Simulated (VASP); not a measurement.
PtSe2, 3 atoms in the cell. The structure is orthorhombic, space group Cmm2 (No. 35). Conventional cell: a = 5.348 Å, b = 7.590 Å, c = 3.950 Å, α = 90.00°, β = 90.00°, γ = 90.00°. Pt (site symmetry mm2) has 4 Se at 2.46 Å within 3.3 Å. Se (site symmetry 2) has 2 Pt at 2.46 Å and 2 Se at 2.67 Å within 3.3 Å. The cell was generated, and may not be a known phase.

```yaml
Program: VASP 6.6.1
Task: single point
Functional: PBE
Potentials_or_basis: VASP PAW PBE potentials, release 64 (Pt, Se)
Cutoff: 520 eV
k_mesh: 10 × 10 × 12
Occupations: gaussian, width 0.1 eV
Spin: no spin polarisation
Dipole_correction: no
Further_INCAR_settings: ALGO = Normal; EDIFF = 1e-07; NBANDS = 18
```

Potentials or basis: VASP PAW PBE potentials, release 64 (Pt, Se).

The run is started by

```sh
$ cat potpaw_PBE.64/Pt/POTCAR potpaw_PBE.64/Se/POTCAR > POTCAR
$ mpirun -np 1 vasp_std > vasp.out
```

Hardware: 1 thread of Intel(R) Xeon(R) 6975P-C (Granite Rapids) (shared host).

Estimate the wall time of this run.

Run time: 100 s on 1 thread of Intel(R) Xeon(R) 6975P-C (Granite Rapids), on a shared host, peak memory 0.43 GiB. Counts: scf iterations 15, k points 217.
